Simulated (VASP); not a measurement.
# Sn: relaxation of volume and atoms at fixed shape with PBE

Sn:

```
Sn
1.0
     0.00000    3.23334    3.23334
     3.23334    0.00000    3.23334
     3.23334    3.23334    0.00000
Sn
2
Direct
  0.00000 0.00000 0.00000
  0.25000 0.25000 0.25000
```

This isn't the form of Sn at room conditions, which is tetragonal (white tin).

| Item | Value |
| --- | --- |
| Program | VASP 6.6.1 |
| Task | relaxation of volume and atoms at fixed shape |
| Functional | PBE |
| Potentials or basis | VASP PAW PBE potentials, release 64 (Sn_d) |
| Cutoff | 500 eV |
| k mesh | 7 × 7 × 7 |
| Occupations | methfessel-paxton, width 0.02 eV |
| Spin | no spin polarisation |
| Dipole correction | no |
| Further INCAR settings | ALGO = Normal; EDIFF = 1e-07; IBRION = 2; EDIFFG = -0.03; NSW = 60; ISIF = 8 |

| Property | Result |
| --- | --- |
| Relaxed volume | 36.79 Å³/atom |
| Relaxed cell | a = 4.703 Å, b = 4.703 Å, c = 4.703 Å, α = 60.00°, β = 60.00°, γ = 60.00° |
| Space group after relaxing (to 0.1 Å) | Fd-3m (No. 227) |
| Energy gained by relaxing | 32.5 meV/atom |
| Ionic steps | 3 |
| Pressure after relaxing | 0.0 GPa |
| Band gap on the k mesh | zero (bands 14 and 15 overlap by 0.20 eV) |

The path:
```tsv
step	energy change (eV)	largest force (eV/Å)	pressure (GPa)	volume (Å³)
1	0.0000	0.0000	3.78	67.61
2	-0.0586	0.0000	-0.94	75.70
3	-0.0649	0.0000	0.02	73.58
```

Final structure:
```
Sn
1.0
     0.00000    3.32586    3.32586
     3.32586    0.00000    3.32586
     3.32586    3.32586    0.00000
Sn
2
Cartesian
  0.0000 0.0000 0.0000
  1.6629 1.6629 1.6629
```

Levels at points of the mesh, in eV from the Fermi level:
```tsv
k point	band 10	band 11	band 12	band 13	band 14	band 15	band 16	band 17	band 18
(0.00, 0.00, 0.00)	-21.13	-10.01	-1.02	0.20	0.20	0.20	2.26	2.26	2.26
```

Wall time 65 s on 1 thread of Intel(R) Xeon(R) Processor (Emerald Rapids), with other jobs on the host, peak memory 0.21 GiB.

Caveat: spin-orbit coupling is left out, which moves the levels of the heavy elements. PBE usually gives volumes a little too large and moduli too small.
